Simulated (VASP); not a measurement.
The system is Si5Se.

```
Si Se
1.0
     5.31848    0.00000    0.00000
    -2.65924    4.60594    0.00000
     0.00000    0.00000    4.24767
Si Se
5 1
Direct
  0.00000 0.50000 0.50000
  0.33333 0.66667 0.00000
  0.66667 0.33333 0.00000
  0.50000 0.00000 0.50000
  0.50000 0.50000 0.50000
  0.00000 0.00000 0.00000
```

The cell was generated, and may not be a known phase.

- Program: VASP 6.6.1
- Task: relaxation of cell and atoms
- Functional: PBE
- Potentials or basis: VASP PAW PBE potentials, release 64 (Si, Se)
- Cutoff: 600 eV
- k mesh: 12 × 12 × 10
- Occupations: gaussian, width 0.1 eV
- Spin: no spin polarisation

At the start: pressure -2.5 GPa; volume 17.34 Å³/atom.

Question: Where does the relaxation end?

Answer: Over 17 steps the energy falls by 25.5 meV/atom and the volume is 16.74 Å³/atom (-3.4 %); space group P6/mmm (No. 191, to 0.1 Å) before and after.

The path:
| step | energy change (eV) | largest force (eV/Å) | pressure (GPa) | volume (Å³) |
| --- | --- | --- | --- | --- |
| 1 | 0.0000 | 0.0000 | -2.49 | 104.05 |
| 2 | -0.0297 | 0.0000 | 0.29 | 100.04 |
| 3 | -0.0300 | 0.0000 | 0.05 | 100.36 |
| 4 | -0.0316 | 0.0000 | 0.05 | 100.32 |
| 5 | -0.0393 | 0.0000 | 0.09 | 100.19 |
| 6 | -0.0681 | 0.0000 | 0.23 | 99.90 |
| 7 | -0.1409 | 0.0000 | 0.89 | 99.17 |
| 8 | -0.0702 | 0.0000 | 4.14 | 97.17 |
| 9 | -0.1374 | 0.0000 | 1.82 | 98.51 |
| 10 | -0.1459 | 0.0000 | 1.36 | 98.81 |
| 11 | -0.1466 | 0.0000 | 1.22 | 98.90 |
| 12 | -0.1478 | 0.0000 | 1.15 | 99.04 |
| 13 | -0.1490 | 0.0000 | 0.98 | 99.33 |
| 14 | -0.1501 | 0.0000 | 0.84 | 99.50 |
| 15 | -0.1523 | 0.0000 | 0.41 | 100.00 |
| 16 | -0.1520 | 0.0000 | -0.42 | 101.02 |
| 17 | -0.1530 | 0.0000 | 0.01 | 100.47 |

Final structure:
```cif
data_structure
_symmetry_space_group_name_H-M 'P 1'
_symmetry_Int_Tables_number 1
_cell_length_a 5.0465
_cell_length_b 5.0465
_cell_length_c 4.5553
_cell_angle_alpha 90.000
_cell_angle_beta 90.000
_cell_angle_gamma 120.000
_cell_volume 100.47
loop_
_atom_site_label
_atom_site_type_symbol
_atom_site_fract_x
_atom_site_fract_y
_atom_site_fract_z
_atom_site_occupancy
Si1 Si 0.00000 0.50000 0.50000 1
Si2 Si 0.33333 0.66667 0.00000 1
Si3 Si 0.66667 0.33333 0.00000 1
Si4 Si 0.50000 0.00000 0.50000 1
Si5 Si 0.50000 0.50000 0.50000 1
Se1 Se 0.00000 0.00000 0.00000 1
```

Run time: the PBE cell relaxation behind this (6 atoms in its input) took 59 min of wall time on one MPI rank of Intel Xeon 8259CL. Command: `mpirun -np 1 vasp_std > vasp.out`. The host was shared, so the time is rough.
